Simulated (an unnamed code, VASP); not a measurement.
## Two plane-wave programs on ZnSe

```
CELL_PARAMETERS angstrom
4.20300 0.00000 0.00000
-2.10150 3.63990 0.00000
0.00000 0.00000 28.00000
ATOMIC_POSITIONS crystal
Zn 0.33333 0.66667 0.50766
Se 0.66667 0.33333 0.49234
```

Alike in both runs: task single point; functional PBE; dispersion D3(BJ); k mesh 9 × 9 × 1; occupations gaussian, width 0.02 eV; no spin polarisation.

|  | VASP | unnamed code |
| --- | --- | --- |
| version | VASP 6.6.1 | unnamed code |
| potentials or method | VASP PAW PBE potentials, release 64 (Zn, Se), cutoff 400 eV | scalar-relativistic, plane waves, PAW |
| valence electrons in the cell | 18 | 28 |

```csv
,VASP,unnamed code,unnamed code less VASP
gap on the k mesh at the Fermi level (eV),1.59,1.59,+0.004
least direct gap on the mesh (eV),1.59,1.59,+0.004
rms of the force components (eV/Å),0.174,0.178,+0.0039
```

Atom by atom the forces differ by 0.004 eV/Å (rms over components). VASP's potentials hold 18 valence electrons a cell and the unnamed code's 28, so a difference there can come from the potentials and not from the codes.

Time and hardware:

|  | VASP | unnamed code |
| --- | --- | --- |
| wall time | not given | 10 s |
| run on | 1 core | 1 thread |
| processor | Intel Xeon 8259CL | Arm Neoverse V1 |
| launch command | `mpirun -np 1 vasp_std > vasp.out` | `dft run input.yaml --threads 1 --pin off --max-ram 3072MiB --backend cpu --events-out ev --progress --plain --runs-dir out` |

Each run was timed once on a shared host, so it is rough. A time includes anything else that the run computed. The unnamed code was a development build.
